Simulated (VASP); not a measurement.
Write the native input for VASP 6.6.1 that does the following.

* Task: single point
* Functional: LDA
* Potentials or basis: VASP PAW LDA potentials, release 64 (K_sv, Rb_sv)
* Cutoff: 500 eV
* k mesh: 6 × 6 × 6
* Occupations: gaussian, width 0.05 eV
* Spin: no spin polarisation
* Dipole correction: no
* Further INCAR settings: ALGO = Normal; EDIFF = 1e-06; NBANDS = 26

The structure of K3Rb lies in POSCAR:

```
K3Rb
1.0
    0.0000000000      5.4521046300      5.4521046300
    5.4521046300      0.0000000000      5.4521046300
    5.4521046300      5.4521046300      0.0000000000
K Rb
3 1
Direct
    0.2500000000      0.2500000000      0.2500000000
    0.7500000000      0.7500000000      0.7500000000
    0.5000000000      0.5000000000      0.5000000000
    0.0000000000      0.0000000000      0.0000000000
```

These files were run (other wordings do the same):

INCAR

```
  ALGO = Normal
  EDIFF = 1E-6
  ENCUT = 500
  GGA_COMPAT = False
  ISIF = 2
  ISMEAR = 0
  LASPH = True
  LCHARG = False
  LREAL = False
  LWAVE = False
  NBANDS = 26
  NELM = 120
  PREC = Accurate
  SIGMA = 0.05
```

KPOINTS

```
k-points
0
Gamma
  6 6 6
```

Potentials or basis: VASP PAW LDA potentials, release 64 (K_sv, Rb_sv).

The run is started by

```bash
$ cat potpaw_LDA.64/K_sv/POTCAR potpaw_LDA.64/Rb_sv/POTCAR > POTCAR
$ mpirun -np 1 vasp_std > vasp.out
```

It gave:

The pressure is -0.6 GPa and the band gap on the k mesh is zero (bands 18 and 19 overlap by 1.68 eV).

Run time: 2.3 min on 1 thread of Intel Xeon 8481C, on a shared host, peak memory 0.37 GiB.
